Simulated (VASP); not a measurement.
# Au (Fm-3m) in VASP: single point with PBEsol

Aim: the single point of Au with PBEsol.

Everything below comes from runs of VASP 6.6.1. Logs are shortened: lines on timing, memory, paths and dates and some standing lists are left out, and cuts for length are marked.

## 1. The cell of the first run

The structure is cubic, space group Fm-3m (No. 225). The conventional cell has a = 4.084 Å, b = 4.084 Å, c = 4.084 Å, α = 90.00°, β = 90.00°, γ = 90.00°. Au (site symmetry m-3m) has 12 Au at 2.89 Å within 3.8 Å.

## 2. Single point, PBEsol

File INCAR:

```
ALGO = Normal
EDIFF = 1E-6
ENCUT = 500
GGA = PS
GGA_COMPAT = False
ISIF = 2
ISMEAR = 0
LASPH = True
LCHARG = False
LREAL = False
LWAVE = False
NBANDS = 12
NELM = 120
PREC = Accurate
SIGMA = 0.1
```

File KPOINTS:

```
k-points
0
Gamma
  18 18 18
```

File POSCAR:

```
Au
1.0
    0.0000000000      2.0418217813      2.0418217813
    2.0418217813      0.0000000000      2.0418217813
    2.0418217813      2.0418217813      0.0000000000
Au
1
Direct
    0.0000000000      0.0000000000      0.0000000000
```

Potentials or basis: VASP PAW PBE potentials, release 64 (Au).

The run is started by

```bash
> cat potpaw_PBE.64/Au/POTCAR > POTCAR
> mpirun -np 1 vasp_std > vasp.out
```

OUTCAR:

```text
EDIFF = 1E-6
   ENCUT = 500
   GGA = PS
   ISIF = 2
   ISMEAR = 0
   LASPH = True
   LREAL = False
   NELM = 120
   PREC = Accurate

 ion  position               nearest neighbor table
   1  0.000  0.000  0.000-

  LATTYP: Found a face centered cubic cell.
 ALAT       =     4.0836435626

  Lattice vectors:

 A1 = (   0.0000000000,   2.0418217813,   2.0418217813)
 A2 = (   2.0418217813,   0.0000000000,   2.0418217813)
 A3 = (   2.0418217813,   2.0418217813,   0.0000000000)

Analysis of symmetry for initial positions (statically):
=====================================================================
 Subroutine PRICEL returns:
 Original cell was already a primitive cell.

 Routine SETGRP: Setting up the symmetry group for a
 face centered cubic supercell.

 Subroutine GETGRP returns: Found 48 space group operations
 (whereof 48 operations were pure point group operations)
 out of a pool of 48 trial point group operations.

The static configuration has the point symmetry O_h .

Analysis of symmetry for dynamics (positions and initial velocities):
=====================================================================
 Subroutine PRICEL returns:
 Original cell was already a primitive cell.

 Routine SETGRP: Setting up the symmetry group for a
 face centered cubic supercell.

 Subroutine GETGRP returns: Found 48 space group operations
 (whereof 48 operations were pure point group operations)
 out of a pool of 48 trial point group operations.

The dynamic configuration has the point symmetry O_h .

 Subroutine INISYM returns: Found 48 space group operations
 (whereof 48 operations are pure point group operations),
 and found     1 'primitive' translations

----------------------------------------------------------------------------------------

                                     Primitive cell

  volume of cell :      17.0249

  direct lattice vectors                    reciprocal lattice vectors
     0.000000000  2.041821781  2.041821781    -0.244879355  0.244879355  0.244879355
     2.041821781  0.000000000  2.041821781     0.244879355 -0.244879355  0.244879355
     2.041821781  2.041821781  0.000000000     0.244879355  0.244879355 -0.244879355

  length of vectors
     2.887572055  2.887572055  2.887572055     0.424143484  0.424143484  0.424143484

  position of ions in fractional coordinates (direct lattice)
     0.000000000  0.000000000  0.000000000

  ion indices of the primitive-cell ions
[... 81 lines left out ...]
   ISYM   =      2    0-nonsym 1-usesym 2-fastsym
   POTIM  = 0.5000    time-step for ionic-motion
   TEBEG  =    0.0;   TEEND  =   0.0 temperature during run
   PSTRESS=    0.0 pullay stress
   NELECT =      11.0000    total number of electrons
   NUPDOWN=      -1.0000    fix difference up-down
   EMIN   =  10.00;   EMAX   =-10.00  energy-range for DOS
   EFERMI =   0.00;   METHOD = LEGACY
   ISMEAR =     0;   SIGMA  =   0.10  broadening in eV -4-tet -1-fermi 0-gaus
   EFERMI_NEDOS =   21; number of points for ismear=-14 and -15
   IALGO  =     38    algorithm
   IMIX   =      4    mixing-type and parameters
     AMIX     =   0.40;   BMIX     =  1.00
     AMIX_MAG =   1.60;   BMIX_MAG =  1.00
  volume/ion in A,a.u.               =      17.02       114.89
  Fermi-wavevector in a.u.,A,eV,Ry     =   1.415287  2.674505 27.252982  2.003038
  Thomas-Fermi vector in A             =   2.536741
   LORBIT       =      0    0 simple, 1 ext, 2 COOP (PROOUT), +10 PAW based schemes
   GGA     = PS    functional components
   LHFCALC =     F    Hartree Fock is set to
   AEXX    =    0.0000 exact exchange contribution
   IVDW    =     0    specifies the selected vdW correction
   LEPSILON=     F    determine dielectric tensor
   LRPA    =     F    only Hartree local field effects (RPA)
 non-spin polarized calculation
 Gauss-broadening in eV      SIGMA  =   0.10
  energy-cutoff  :      500.00
  volume of cell :       17.02
 maximum number of plane-waves:       444
 NGX is ok and might be reduce to    24

 number of electron      11.0000000 magnetization

 Free energy of the ion-electron system (eV)
  ---------------------------------------------------
  ext. energy  EPLUGINS =         0.00000000
  ---------------------------------------------------
  free energy    TOTEN  =        -3.92509388 eV

  energy without entropy =       -3.92367222  energy(sigma->0) =       -3.92438305

 E-fermi :   9.2647     XC(G=0): -12.8903

 val. band max:        9.2624574864   @ k =   0.5000   0.1667   0.0556
 cond. band min:       9.2695748400   @ k =   0.5000   0.2778   0.1111
 fundamental gap:      0.0071173535
 Fermi energy:         9.2646907009

 k-point     1 :       0.0000    0.0000    0.0000
  band No.  band energies     occupation
      1      -0.6365      2.00000
      2       4.6122      2.00000
      3       4.6122      2.00000
      4       4.6122      2.00000
      5       6.1450      2.00000
      6       6.1450      2.00000
      7      23.7933      0.00000
      8      27.7935      0.00000
      9      27.7935      0.00000
     10      27.7935      0.00000
     11      32.6629      0.00000
     12      37.3380      0.00000
[... 331 lines left out ...]
 k-point    24 :      -0.2222    0.0556    0.0000
  band No.  band energies     occupation
      1       1.1675      2.00000
      2       4.3343      2.00000
      3       4.9189      2.00000
      4       4.9581      2.00000
      5       6.0468      2.00000
      6       6.5316      2.00000
      7      20.8484      0.00000
      8      24.8811      0.00000
      9      27.8124      0.00000
     10      30.0848      0.00000
     11      30.6928      0.00000
     12      32.1333      0.00000

 [... further k-points ...]

------------------------ aborting loop because EDIFF is reached ----------------------------------------

  FORCE on cell =-STRESS in cart. coord.  units (eV):
  Direction    XX          YY          ZZ          XY          YZ          ZX
  --------------------------------------------------------------------------------------
  -------------------------------------------------------------------------------------
  Total       -0.0293855     -0.0293855     -0.0293855     -0.0000000     -0.0000000      0.0000000
  in kB       -2.7654106     -2.7654106     -2.7654106     -0.0000000     -0.0000000      0.0000000
  external PRESSURE =      -2.7654106 kB  Pullay stress =       0.0000000 kB

 VOLUME and BASIS-vectors are now :
 -----------------------------------------------------------------------------
  energy-cutoff  :      500.00
  volume of cell :       17.02
      direct lattice vectors                 reciprocal lattice vectors
     0.000000000  2.041821781  2.041821781    -0.244879355  0.244879355  0.244879355
     2.041821781  0.000000000  2.041821781     0.244879355 -0.244879355  0.244879355
     2.041821781  2.041821781  0.000000000     0.244879355  0.244879355 -0.244879355

 POSITION                                       TOTAL-FORCE (eV/Angst)
 -----------------------------------------------------------------------------------
      0.00000      0.00000      0.00000         0.000000      0.000000      0.000000
 -----------------------------------------------------------------------------------
    total drift:                               -0.000000      0.000000      0.000000

  FREE ENERGIE OF THE ION-ELECTRON SYSTEM (eV)
  ---------------------------------------------------
  free  energy   TOTEN  =        -3.9250938758 eV

  energy  without entropy=       -3.9236722216  energy(sigma->0) =       -3.92438305
```

stdout:

```text
POSCAR found type information on POSCAR Au
 POSCAR found :  1 types and       1 ions
 scaLAPACK will be used
 -----------------------------------------------------------------------------
|                                                                             |
|                                                                             |
|     You enforced a specific xc type in the INCAR file but a different       |
|     I HOPE YOU KNOW WHAT YOU ARE DOING!                                     |
|                                                                             |
 -----------------------------------------------------------------------------

 LDA part: xc-table for (Slater+PW92), standard interpolation
 POSCAR, INCAR and KPOINTS ok, starting setup
 FFT: planning ... GRIDC
 FFT: planning ... GRID_SOFT
 FFT: planning ... GRID
 WAVECAR not read
 entering main loop
```

It took 22 s on 1 thread of Intel Xeon 8481C, shared host; peak memory 0.17 GiB.

Results:

```
Free energy            : -3.9251 eV
Pressure               : -0.3 GPa
Band gap on the k mesh : zero (an odd number of electrons rules out a gap without spin polarisation)
```

Levels at points of the mesh, in eV from the Fermi level:
| k point | band 4 | band 5 | band 6 | band 7 | band 8 | band 9 |
| --- | --- | --- | --- | --- | --- | --- |
| (0.00, 0.00, 0.00) | -4.65 | -3.12 | -3.12 | 14.53 | 18.53 | 18.53 |
| (0.50, 0.00, 0.00) | -1.91 | -1.91 | -1.00 | 3.09 | 13.97 | 17.13 |
| (0.50, 0.50, 0.00) | -1.59 | -1.59 | 0.98 | 5.78 | 9.99 | 9.99 |

Caveat: the PAW data sets were made with another functional, which shifts forces and pressure a little; spin-orbit coupling is left out, which moves the levels of the heavy elements.
